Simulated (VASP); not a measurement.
**WSeS: single point with PBEsol+D3(BJ)**

System: WSeS, a slab with vacuum.

```
CELL_PARAMETERS angstrom
3.18134 0.00000 0.00000
-1.59067 2.75512 0.00000
0.00000 0.00000 24.76000
ATOMIC_POSITIONS crystal
S 0.00000 0.00000 0.56070
W 0.33333 0.66667 0.62269
Se 0.00000 0.00000 0.69186
```

```yaml
Program: VASP 6.6.1
Task: single point
Functional: PBEsol
Dispersion: D3(BJ)
Potentials_or_basis: VASP PAW PBE potentials, release 64 (S, W_sv, Se)
Cutoff: 400 eV
k_mesh: 12 × 12 × 1
Occupations: gaussian, width 0.04 eV
Spin: no spin polarisation
Dipole_correction: yes
Further_INCAR_settings: ALGO = Normal; EDIFF = 1e-06; NBANDS = 20; NELMDL = -8
```

The largest force is 0.122 eV/Å, the band gap on the k mesh is 1.80 eV (least direct gap 1.94 eV) and the dispersion energy per atom is -0.273 eV.

Forces on the atoms (eV/Å):
```
S    0.000  0.000 -0.122
W    0.000  0.000  0.046
Se   0.000  0.000  0.075
```

Levels at points of the mesh, in eV from the valence-band top:
```tsv
k point	band 10	band 11	band 12	band 13	band 14	band 15	band 16	band 17
(0.00, 0.00, 0.00)	-2.39	-1.16	-1.16	-0.22	3.11	3.11	3.40	3.40
(0.50, 0.00, 0.00)	-3.23	-2.23	-0.96	-0.87	2.91	3.13	3.97	4.79
```

Wall time 58 s on 1 thread of Intel(R) Xeon(R) 6975P-C (Granite Rapids) (shared host), peak memory 0.31 GiB.

Caveat: the PAW data sets were made with another functional, which shifts forces and pressure a little; spin-orbit coupling is left out, which moves the levels of the heavy elements.
